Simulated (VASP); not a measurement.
# Sn5Ge3Te8 (R-3m) in VASP: notebook

The runs below take Sn5Ge3Te8 through relaxation of cell and atoms, with PBEsol.

Program: VASP 6.6.1. These are calculated values, not measurements. Logs are shortened: lines on timing, memory, paths and dates and some standing lists are left out, and cuts for length are marked.

**1. The cell of the first run**

Symmetry: R-3m, No. 166, trigonal system. The conventional cell has a = 8.756 Å, b = 8.756 Å, c = 21.447 Å, α = 90.00°, β = 90.00°, γ = 120.00°. Within 4.1 Å of Ge (site symmetry 2/m) lie 6 Te at 3.10 Å. Within 4.1 Å of Sn (site symmetry -3m) lie 6 Te at 3.10 Å. Sn (site symmetry -3m) has 6 Te at 3.10 Å within 4.1 Å. Sn (site symmetry 2/m) has 6 Te at 3.10 Å within 4.1 Å. Within 4.1 Å of Te (site symmetry m) lie 2 Ge at 3.10 Å and 4 Sn at 3.10 Å. Te (site symmetry 3m) has 3 Ge at 3.10 Å and 3 Sn at 3.10 Å within 4.1 Å.

**2. Relaxation of cell and atoms, PBEsol**

INCAR reads:

```
SYSTEM = Sn5Ge3Te8
ALGO = Normal
EDIFF = 1E-6
EDIFFG = -0.01
ENCUT = 600
GGA = PS
IBRION = 2
ISIF = 3
ISMEAR = 0
KPAR = 4
LASPH = .True.
LCHARG = .False.
LREAL = .False.
LWAVE = .False.
NELM = 80
NSW = 90
PREC = Accurate
SIGMA = 0.03
```

KPOINTS reads:

```
k-points
0
Gamma
  6 6 5
  0 0 0
```

POSCAR reads:

```
Sn5Ge3Te8
1.0
   -6.1912002800      6.1912002800      0.0000000000
   -6.1912002800      0.0000000000      6.1912002800
    0.0000000000      6.1912002800      6.1912002800
Ge Sn Te
3 5 8
Direct
    0.0000000000      0.0000000000      0.0000000000
    0.5000000000      0.0000000000      0.0000000000
    0.0000000000      0.5000000000      0.0000000000
    0.0000000000      0.0000000000      0.5000000000
    0.5000000000      0.5000000000      0.0000000000
    0.5000000000      0.0000000000      0.5000000000
    0.0000000000      0.5000000000      0.5000000000
    0.5000000000      0.5000000000      0.5000000000
    0.7500000000      0.7500000000      0.7500000000
    0.2500000000      0.7500000000      0.7500000000
    0.7500000000      0.2500000000      0.7500000000
    0.7500000000      0.7500000000      0.2500000000
    0.2500000000      0.2500000000      0.7500000000
    0.2500000000      0.7500000000      0.2500000000
    0.7500000000      0.2500000000      0.2500000000
    0.2500000000      0.2500000000      0.2500000000
```

Potentials or basis: VASP PAW PBE potentials, release 64 (Ge_d, Sn_d, Te).

Run with:

```
$ cat potpaw_PBE.64/Ge_d/POTCAR potpaw_PBE.64/Sn_d/POTCAR potpaw_PBE.64/Te/POTCAR > POTCAR
$ mpirun -np 4 vasp_std > vasp.out
```

OUTCAR:

```text
SYSTEM = Sn5Ge3Te8
   EDIFF = 1E-6
   EDIFFG = -0.01
   ENCUT = 600
   GGA = PS
   IBRION = 2
   ISIF = 3
   ISMEAR = 0
   LASPH = .True.
   LREAL = .False.
   NELM = 80
   NSW = 90
   PREC = Accurate

 ion  position               nearest neighbor table
   1  0.000  0.000  0.000-  10 3.10  11 3.10  12 3.10  13 3.10  14 3.10  15 3.10
   2  0.500  0.000  0.000-   9 3.10  11 3.10  12 3.10  13 3.10  14 3.10  16 3.10
   3  0.000  0.500  0.000-   9 3.10  10 3.10  12 3.10  13 3.10  15 3.10  16 3.10
   4  0.000  0.000  0.500-   9 3.10  10 3.10  11 3.10  14 3.10  15 3.10  16 3.10
   5  0.500  0.500  0.000-   9 3.10  10 3.10  11 3.10  14 3.10  15 3.10  16 3.10
   6  0.500  0.000  0.500-   9 3.10  10 3.10  12 3.10  13 3.10  15 3.10  16 3.10
[... 8 lines left out ...]
  15  0.750  0.250  0.250-   1 3.10   3 3.10   4 3.10   5 3.10   6 3.10   8 3.10
  16  0.250  0.250  0.250-   2 3.10   3 3.10   4 3.10   5 3.10   6 3.10   7 3.10

  LATTYP: Found a face centered cubic cell.
 ALAT       =    12.3824005600

  Lattice vectors:

 A1 = (  -6.1912002800,   6.1912002800,   0.0000000000)
 A2 = (  -6.1912002800,   0.0000000000,   6.1912002800)
 A3 = (   0.0000000000,   6.1912002800,   6.1912002800)

Analysis of symmetry for initial positions (statically):
=====================================================================
 Subroutine PRICEL returns:
 Original cell was already a primitive cell.

 Routine SETGRP: Setting up the symmetry group for a
 face centered cubic supercell.

 Subroutine GETGRP returns: Found 12 space group operations
 (whereof  4 operations were pure point group operations)
 out of a pool of 48 trial point group operations.

The static configuration has the point symmetry C_2h.
 The point group associated with its full space group is D_3d.

Analysis of symmetry for dynamics (positions and initial velocities):
=====================================================================
 Subroutine PRICEL returns:
 Original cell was already a primitive cell.

 Routine SETGRP: Setting up the symmetry group for a
 face centered cubic supercell.

 Subroutine GETGRP returns: Found 12 space group operations
 (whereof  4 operations were pure point group operations)
 out of a pool of 48 trial point group operations.

The dynamic configuration has the point symmetry C_2h.
 The point group associated with its full space group is D_3d.

 Subroutine INISYM returns: Found 12 space group operations
 (whereof  4 operations are pure point group operations),
 and found     1 'primitive' translations

----------------------------------------------------------------------------------------

                                     Primitive cell

  volume of cell :     474.6293

  direct lattice vectors                    reciprocal lattice vectors
    -6.191200280  6.191200280  0.000000000    -0.080759784  0.080759784 -0.080759784
    -6.191200280  0.000000000  6.191200280    -0.080759784 -0.080759784  0.080759784
     0.000000000  6.191200280  6.191200280     0.080759784  0.080759784  0.080759784

  length of vectors
     8.755679403  8.755679403  8.755679403     0.139880050  0.139880050  0.139880050

  position of ions in fractional coordinates (direct lattice)
     0.000000000  0.000000000  0.000000000
     0.500000000  0.000000000  0.000000000
     0.000000000  0.500000000  0.000000000
     0.000000000  0.000000000  0.500000000
     0.500000000  0.500000000  0.000000000
     0.500000000  0.000000000  0.500000000
[... 8 lines left out ...]
     0.750000000  0.250000000  0.250000000
     0.250000000  0.250000000  0.250000000

  ion indices of the primitive-cell ions
   primitive index   ion index
                 1           1
                 2           2
                 3           3
                 4           4
                 5           5
                 6           6
[... 8 lines left out ...]
                15          15
                16          16

----------------------------------------------------------------------------------------

 KPOINTS: k-points

[... 26 lines left out ...]
|     Your reciprocal lattice and k-lattice belong to different lattice       |
|     classes:                                                                |
|                                                                             |
|        The reciprocal lattice is body-centered cubic,                       |
|        whereas your k-lattice is base-centered monoclinic.                  |
|                                                                             |
|     Results are often still useful ...                                      |
|                                                                             |
 -----------------------------------------------------------------------------

 WARNING: IBZKPT: internal override: KBLOWUP is changed to .FALSE.
      ... skipping the blow-up phase ...

 Subroutine IBZKPT returns following result:
 ===========================================

 Found     55 irreducible k-points:

 Following reciprocal coordinates:
            Coordinates               Weight
  0.000000  0.000000  0.000000      1.000000
  0.166667  0.000000  0.000000      4.000000
  0.333333  0.000000  0.000000      4.000000
  0.500000  0.000000  0.000000      2.000000
  0.166667  0.166667  0.000000      2.000000
  0.333333  0.166667  0.000000      4.000000
[... 16 lines left out ...]
 -0.333333  0.166667  0.200000      4.000000
 -0.166667  0.166667  0.200000      4.000000
 [... further k-points ...]
   k-points           NKPTS =     55   k-points in BZ     NKDIM =     55   number of bands    NBANDS=     96
   number of dos      NEDOS =    301   number of ions     NIONS =     16
   total plane-waves  NPLWV = 343000
   dimension x,y,z NGX =    70 NGY =   70 NGZ =   70
   dimension x,y,z NGXF=   140 NGYF=  140 NGZF=  140
   ions per type =               3   5   8
   NGX,Y,Z   is equivalent  to a cutoff of  13.29, 13.29, 13.29 a.u.
   NGXF,Y,Z  is equivalent  to a cutoff of  26.58, 26.58, 26.58 a.u.
 SYSTEM =  Sn5Ge3Te8
   PREC   = accura    normal or accurate (medium, high low for compatibility)
   ISTART =      0    job   : 0-new  1-cont  2-samecut
   ICHARG =      2    charge: 1-file 2-atom 10-const
   ISPIN  =      1    spin polarized calculation?
   LNONCOLLINEAR =      F non collinear calculations
   LSORBIT =      F    spin-orbit coupling
   LASPH  =      T    aspherical Exc in radial PAW
   ENCUT  =  600.0 eV  44.10 Ry    6.64 a.u.  17.49 17.49 17.49*2*pi/ulx,y,z
   NELM   =     80;   NELMIN=  2; NELMDL= -5     # of ELM steps
   EDIFF  = 0.1E-05   stopping-criterion for ELM
   LREAL  =      F    real-space projection
   EDIFFG = -.1E-01   stopping-criterion for IOM
   NSW    =     90    number of steps for IOM
   IBRION =      2    ionic relax: 0-MD 1-quasi-New 2-CG
   NFREE  =      1    steps in history (QN), initial steepest desc. (CG)
   ISIF   =      3    stress and relaxation
   ISYM   =      2    0-nonsym 1-usesym 2-fastsym
   POTIM  = 0.5000    time-step for ionic-motion
   TEBEG  =    0.0;   TEEND  =   0.0 temperature during run
   PSTRESS=    0.0 pullay stress
   NELECT =     160.0000    total number of electrons
   NUPDOWN=      -1.0000    fix difference up-down
   EMIN   =  10.00;   EMAX   =-10.00  energy-range for DOS
   EFERMI =   0.00;   METHOD = LEGACY
   ISMEAR =     0;   SIGMA  =   0.03  broadening in eV -4-tet -1-fermi 0-gaus
   EFERMI_NEDOS =   21; number of points for ismear=-14 and -15
   IALGO  =     38    algorithm
   IMIX   =      4    mixing-type and parameters
     AMIX     =   0.40;   BMIX     =  1.00
     AMIX_MAG =   1.60;   BMIX_MAG =  1.00
  volume/ion in A,a.u.               =      29.66       200.18
  Fermi-wavevector in a.u.,A,eV,Ry     =   1.139366  2.153090 17.662474  1.298155
  Thomas-Fermi vector in A             =   2.276070
   LORBIT       =      0    0 simple, 1 ext, 2 COOP (PROOUT), +10 PAW based schemes
   GGA     = PS    functional components
   LHFCALC =     F    Hartree Fock is set to
   AEXX    =    0.0000 exact exchange contribution
   IVDW    =     0    specifies the selected vdW correction
   LEPSILON=     F    determine dielectric tensor
   LRPA    =     F    only Hartree local field effects (RPA)
 conjugate gradient relaxation of ions
 non-spin polarized calculation
 Gauss-broadening in eV      SIGMA  =   0.03
  energy-cutoff  :      600.00
  volume of cell :      474.63
 maximum number of plane-waves:     15905
 NGX is ok and might be reduce to    70
   NGX = 35   NGY = 35   NGZ = 35

--------------------------------------- Ionic step        1  -------------------------------------------

 number of electron     160.0000029 magnetization

 Free energy of the ion-electron system (eV)
  ---------------------------------------------------
  ext. energy  EPLUGINS =         0.00000000
  ---------------------------------------------------
  free energy    TOTEN  =       -67.14439294 eV

  energy without entropy =      -67.14409842  energy(sigma->0) =      -67.14424568

------------------------ aborting loop because EDIFF is reached ----------------------------------------

  FORCE on cell =-STRESS in cart. coord.  units (eV):
  Direction    XX          YY          ZZ          XY          YZ          ZX
  --------------------------------------------------------------------------------------
  -------------------------------------------------------------------------------------
  Total       -2.2867037     -2.2867037     -2.2867037     -0.0504636     -0.0504636     -0.0504636
  in kB       -7.7190867     -7.7190867     -7.7190867     -0.1703469     -0.1703469     -0.1703469
  external PRESSURE =      -7.7190867 kB  Pullay stress =       0.0000000 kB
[... 337 lines left out ...]
--------------------------------------- Ionic step        8  -------------------------------------------

 number of electron     159.9999990 magnetization

 Free energy of the ion-electron system (eV)
  ---------------------------------------------------
  ext. energy  EPLUGINS =         0.00000000
  ---------------------------------------------------
  free energy    TOTEN  =       -67.43801111 eV

  energy without entropy =      -67.43777128  energy(sigma->0) =      -67.43789120

 E-fermi :   6.8136     XC(G=0):  -9.8510

 val. band max:        6.8078438122   @ k =   0.0000   0.0000   0.0000
 cond. band min:       6.8338845343   @ k =   0.0000   0.0000   0.0000
 fundamental gap:      0.0260407221
 Fermi energy:         6.8135996329

 k-point     1 :       0.0000    0.0000    0.0000
  band No.  band energies     occupation
      1     -18.2990      2.00000
      2     -18.2989      2.00000
      3     -18.2989      2.00000
      4     -18.2970      2.00000
      5     -18.2966      2.00000
      6     -18.2966      2.00000
[... 2269 lines left out ...]
     91       9.4225      0.00000
     92       9.5074      0.00000

 [... further k-points ...]

 [bands above 92 left out]

------------------------ aborting loop because EDIFF is reached ----------------------------------------

  FORCE on cell =-STRESS in cart. coord.  units (eV):
  Direction    XX          YY          ZZ          XY          YZ          ZX
  --------------------------------------------------------------------------------------
  -------------------------------------------------------------------------------------
  Total       -0.0572056     -0.0572056     -0.0572056      0.0838832      0.0838832      0.0838832
  in kB       -0.1970821     -0.1970821     -0.1970821      0.2889905      0.2889905      0.2889905
  external PRESSURE =      -0.1970821 kB  Pullay stress =       0.0000000 kB
[... 31 lines left out ...]
  FREE ENERGIE OF THE ION-ELECTRON SYSTEM (eV)
  ---------------------------------------------------
  free  energy   TOTEN  =       -67.4380111132 eV

  energy  without entropy=      -67.4377712775  energy(sigma->0) =      -67.43789120

 reached required accuracy - stopping structural energy minimisation
```

Run time: 2.3 h. Hardware: 4 MPI ranks of Intel Xeon Platinum 8375C at 2.90GHz (Ice Lake), shared host; peak memory 2.4 GiB.

Results:

* Free energy: -67.4380 eV
* Relaxed volume: 29.07 Å³/atom
* Relaxed cell: a = 8.695 Å, b = 8.695 Å, c = 8.698 Å, α = 60.01°, β = 60.01°, γ = 60.00°
* Space group after relaxing (to 0.1 Å): R-3m (No. 166)
* Energy gained by relaxing: 18.4 meV/atom
* Ionic steps: 8
* Pressure after relaxing: 0.0 GPa
* Largest force after relaxing: 0.004 eV/Å
* Band gap on the k mesh: 0.03 eV

Forces on the atoms (eV/Å):
```
Ge   0.000  0.000  0.000
Ge   0.000  0.000  0.000
Ge   0.000  0.000  0.000
Sn   0.000  0.000  0.000
Sn   0.000  0.000  0.000
Sn   0.000  0.000  0.000
Sn   0.000  0.000  0.000
Sn   0.000  0.000  0.000
Te   0.000  0.001  0.001
Te   0.001  0.000  0.001
Te   0.001  0.001  0.000
Te   0.002  0.002  0.002
Te  -0.002 -0.002 -0.002
Te  -0.001 -0.001  0.000
Te  -0.001  0.000 -0.001
Te   0.000 -0.001 -0.001
```

Step by step:
```tsv
step	energy change (eV)	largest force (eV/Å)	pressure (GPa)	volume (Å³)
1	0.0000	0.6695	-0.77	474.63
2	-0.1355	0.5340	0.14	464.88
3	-0.1837	0.3517	1.36	453.65
4	-0.2616	0.1555	0.84	457.65
5	-0.2896	0.0378	0.34	461.81
6	-0.2896	0.0471	0.31	462.02
7	-0.2935	0.0120	0.05	464.45
8	-0.2936	0.0037	-0.02	465.05
```

Final structure:
```
Ge Sn Te
1.0
    -6.14823    6.14823    0.00000
    -6.14823    0.00000    6.14823
     0.00209    6.15032    6.15032
Ge Sn Te
3 5 8
Direct
  0.00000 0.00000 0.00000
  0.50000 0.00000 0.00000
  0.00000 0.50000 0.00000
  0.00000 0.00000 0.50000
  0.50000 0.50000 0.00000
  0.50000 0.00000 0.50000
  0.00000 0.50000 0.50000
  0.50000 0.50000 0.50000
  0.75000 0.75000 0.76228
  0.23771 0.75000 0.76228
  0.75000 0.23771 0.76228
  0.75613 0.75613 0.23160
  0.24387 0.24387 0.76840
  0.25000 0.76229 0.23772
  0.76229 0.25000 0.23772
  0.25000 0.25000 0.23772
```

Caveat: the PAW data sets were made with another functional, which shifts forces and pressure a little; spin-orbit coupling is left out, which moves the levels of the heavy elements; an odd mesh through Γ misses points on the zone boundary, where band edges can lie.

**3. Relaxation of cell and atoms, PBEsol**

This run uses another cell than the first one, of 29.07 Å³/atom.

INCAR, as its differences from that of step 2:

```diff
@@ -2,4 +2,4 @@
 ALGO = Normal
-EDIFF = 1E-6
-EDIFFG = -0.01
+EDIFF = 1E-7
+EDIFFG = -0.005
 ENCUT = 600
```

KPOINTS is that of step 2.

POSCAR reads:

```
Sn5Ge3Te8                               
1.0
   -6.1482312419      6.1482312419     -0.0000000000
   -6.1482312419     -0.0000000000      6.1482312419
    0.0020883760      6.1503196179      6.1503196179
  Ge              Sn              Te            
     3     5     8
Direct
     0.0000000000000000    1.0000000000000000    0.0000000000000000
     0.5000000000000000    1.0000000000000000    0.0000000000000000
     0.0000000000000000    0.5000000000000000    0.0000000000000000
     0.0000000000000000    1.0000000000000000    0.5000000000000000
     0.5000000000000000    0.5000000000000000    0.0000000000000000
     0.5000000000000000    1.0000000000000000    0.5000000000000000
     0.0000000000000000    0.5000000000000000    0.5000000000000000
     0.5000000000000000    0.5000000000000000    0.5000000000000000
     0.7500031882548457    0.7500031882548457    0.7622837890960829
     0.2377098343942257    0.7500031882548457    0.7622837890960829
     0.7500031882548457    0.2377098343942257    0.7622837890960829
     0.7561335598459237    0.7561335598459237    0.2315993204622291
     0.2438664401540763    0.2438664401540763    0.7684006795377710
     0.2499968117451542    0.7622901656057742    0.2377162109039173
     0.7622901656057742    0.2499968117451542    0.2377162109039173
     0.2499968117451542    0.2499968117451542    0.2377162109039173
```

Potentials or basis: VASP PAW PBE potentials, release 64 (Ge_d, Sn_d, Te).

Run with:

```
$ cat potpaw_PBE.64/Ge_d/POTCAR potpaw_PBE.64/Sn_d/POTCAR potpaw_PBE.64/Te/POTCAR > POTCAR
$ mpirun -np 4 vasp_std > vasp.out
```

It took 39 min on 4 MPI ranks of Intel Xeon Platinum 8375C at 2.90GHz (Ice Lake), shared host; peak memory 2.3 GiB.

The run converged. Its results:

```yaml
Free_energy: -67.4374 eV
Relaxed_volume: 29.05 Å³/atom
Relaxed_cell: a = 8.691 Å, b = 8.691 Å, c = 8.699 Å, α = 60.03°, β = 60.03°, γ = 60.00°
Space_group_after_relaxing_to_0.1_Å: R-3m (No. 166)
Energy_gained_by_relaxing: 0.0 meV/atom
Ionic_steps: 2
Pressure_after_relaxing: 0.0 GPa
Band_gap_on_the_k_mesh: 0.03 eV
```

Forces on the atoms (eV/Å):
```
Ge   0.000  0.000  0.000
Ge   0.000  0.000  0.000
Ge   0.000  0.000  0.000
Sn   0.000  0.000  0.000
Sn   0.000  0.000  0.000
Sn   0.000  0.000  0.000
Sn   0.000  0.000  0.000
Sn   0.000  0.000  0.000
Te   0.000  0.001  0.001
Te   0.001  0.000  0.001
Te   0.001  0.001  0.000
Te   0.001  0.001  0.001
Te  -0.001 -0.001 -0.001
Te  -0.001 -0.001  0.000
Te  -0.001  0.000 -0.001
Te   0.000 -0.001 -0.001
```

The path:
```tsv
step	energy change (eV)	largest force (eV/Å)	pressure (GPa)	volume (Å³)
1	0.0000	0.0037	-0.02	465.05
2	-0.0001	0.0024	0.00	464.81
```

Final structure:
```cif
data_structure
_symmetry_space_group_name_H-M 'P 1'
_symmetry_Int_Tables_number 1
_cell_length_a 8.6912
_cell_length_b 8.6912
_cell_length_c 8.6986
_cell_angle_alpha 60.028
_cell_angle_beta 60.028
_cell_angle_gamma 60.000
_cell_volume 464.81
loop_
_atom_site_label
_atom_site_type_symbol
_atom_site_fract_x
_atom_site_fract_y
_atom_site_fract_z
_atom_site_occupancy
Ge1 Ge 0.00000 0.00000 0.00000 1
Ge2 Ge 0.50000 0.00000 0.00000 1
Ge3 Ge 0.00000 0.50000 0.00000 1
Sn1 Sn 0.00000 0.00000 0.50000 1
Sn2 Sn 0.50000 0.50000 0.00000 1
Sn3 Sn 0.50000 0.00000 0.50000 1
Sn4 Sn 0.00000 0.50000 0.50000 1
Sn5 Sn 0.50000 0.50000 0.50000 1
Te1 Te 0.75000 0.75000 0.76229 1
Te2 Te 0.23770 0.75000 0.76229 1
Te3 Te 0.75000 0.23770 0.76229 1
Te4 Te 0.75613 0.75613 0.23162 1
Te5 Te 0.24387 0.24387 0.76838 1
Te6 Te 0.25000 0.76230 0.23771 1
Te7 Te 0.76230 0.25000 0.23771 1
Te8 Te 0.25000 0.25000 0.23771 1
```

Levels at points of the mesh, in eV from the valence-band top:
| k point | band 76 | band 77 | band 78 | band 79 | band 80 | band 81 | band 82 | band 83 | band 84 | band 85 |
| --- | --- | --- | --- | --- | --- | --- | --- | --- | --- | --- |
| (0.00, 0.00, 0.00) | -1.68 | -0.20 | -0.16 | -0.16 | 0.00 | 0.03 | 0.03 | 0.03 | 0.17 | 0.17 |
| (0.50, 0.00, 0.00) | -1.95 | -1.94 | -1.93 | -1.06 | -0.82 | 1.46 | 1.47 | 1.57 | 1.58 | 1.63 |
| (0.50, 0.50, 0.00) | -1.16 | -1.16 | -0.90 | -0.80 | -0.67 | 0.67 | 0.78 | 0.78 | 0.83 | 0.89 |

Caveat: the PAW data sets were made with another functional, which shifts forces and pressure a little; spin-orbit coupling is left out, which moves the levels of the heavy elements; an odd mesh through Γ misses points on the zone boundary, where band edges can lie.
